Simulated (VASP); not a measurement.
Input of a VASP 6.6.1 run:

The input INCAR:

```
PREC = Accurate
ENCUT = 520
EDIFF = 1E-6
ISMEAR = -1
SIGMA = 0.01
LREAL = Auto
LASPH = T
NELM = 100
ALGO = Normal
ISIF = 2
LWAVE = F
LCHARG = F
GGA = PE
NBANDS = 90
NELECT = 136.0
```

KPOINTS

```
Automatic mesh
0
Gamma
  1 1 1
  0.25 0.25 0.25
```

Contents of POSCAR:

```
Al15CdN16
1.0
    6.2595139128      0.0000000578      0.0000000000
   -3.1297570064      5.4208980350      0.0000000000
    0.0000000000      0.0000000000     10.0348065929
Al Cd N
15 1 16
Direct
    0.3355182113      0.1621615939      0.2444304888
    0.3343471824      0.1621384222      0.7534596487
    0.1636024066      0.3323923282      1.0001439504
    0.3390916439      0.6685247006      0.2444572899
    0.1660482158      0.8324239731      0.5020025635
    0.3367384014      0.6738507557      0.7549182463
    0.1617474123      0.8291543653      0.9997085713
    0.8269900161      0.1575764700      0.2452311114
    0.6673693482      0.3331644737      0.5023964258
    0.8230562263      0.1602880284      0.7551385250
    0.6652239513      0.3338694573      1.0003132863
    0.8343377301      0.6627954615      0.2498311131
    0.6709249883      0.8278019854      0.5039473130
    0.8325430387      0.6641010410      0.7514825160
    0.6667958981      0.8290763685      0.9998975744
    0.1601505708      0.3394452668      0.4969396857
    0.3478074521      0.1534030331      0.4318519098
    0.1664997638      0.3289423084      0.1920888652
    0.3287755018      0.1653179329      0.9425964056
    0.1639415363      0.3330472701      0.7136251929
    0.3610942566      0.7090925730      0.4326958122
    0.1668032374      0.8282211936      0.1878478586
    0.3316255031      0.6677697816      0.9430531674
    0.1672699124      0.8316465605      0.6908041394
    0.7888575178      0.1368778572      0.4331317337
    0.6693178173      0.3310535159      0.1881408306
    0.8279078749      0.1648754163      0.9437680309
    0.6655813815      0.3298461675      0.6910957442
    0.8353150488      0.6639867289      0.4406883136
    0.6704918860      0.8258600713      0.1869593141
    0.8305945190      0.6647453329      0.9392094270
    0.6671157723      0.8298324654      0.6927222438
```

Potentials or basis: VASP PAW PBE potentials, release 64 (Al, Cd, N).

The run is started by

```console
$ cat potpaw_PBE.64/Al/POTCAR potpaw_PBE.64/Cd/POTCAR potpaw_PBE.64/N/POTCAR > POTCAR
$ mpirun -np 1 vasp_std > vasp.out
```

Problem. What does it give for the largest force?

Solution. 0.486 eV/Å.

Forces in eV/Å, atoms in the order of the input:
```
Al   0.136 -0.115  0.029
Al   0.075 -0.021  0.011
Al  -0.098  0.016 -0.026
Al  -0.042 -0.005 -0.037
Al   0.016  0.313 -0.050
Al   0.058 -0.101  0.000
Al  -0.151  0.128  0.082
Al   0.065 -0.003 -0.141
Al  -0.282 -0.125 -0.031
Al   0.126 -0.006  0.057
Al  -0.112  0.055 -0.005
Al   0.219 -0.070 -0.090
Al   0.149 -0.159  0.292
Al   0.153 -0.074  0.044
Al  -0.080  0.090 -0.048
Cd   0.223 -0.180  0.146
N    0.354 -0.297  0.152
N   -0.196  0.146  0.035
N    0.238 -0.063  0.034
N   -0.043 -0.003  0.053
N   -0.313  0.036 -0.212
N   -0.195  0.034  0.035
N    0.177 -0.135  0.030
N   -0.157  0.064  0.007
N   -0.154  0.338 -0.202
N   -0.169  0.105  0.015
N    0.203 -0.113 -0.061
N   -0.157  0.090 -0.009
N    0.121 -0.082 -0.018
N   -0.178  0.126  0.062
N    0.170 -0.093 -0.032
N   -0.154  0.104 -0.126
```

Caveat: the k points lie up to 0.58 Å⁻¹ apart; the cell carries a net charge on a neutralising background, which shifts energy and pressure.

Timing: the PBE single point behind this (32 atoms in its input) took 8.5 min of wall time on one MPI rank of Intel Xeon Platinum 8259CL (Skylake/Cascade Lake). The host was shared with other jobs, which can slow a run.
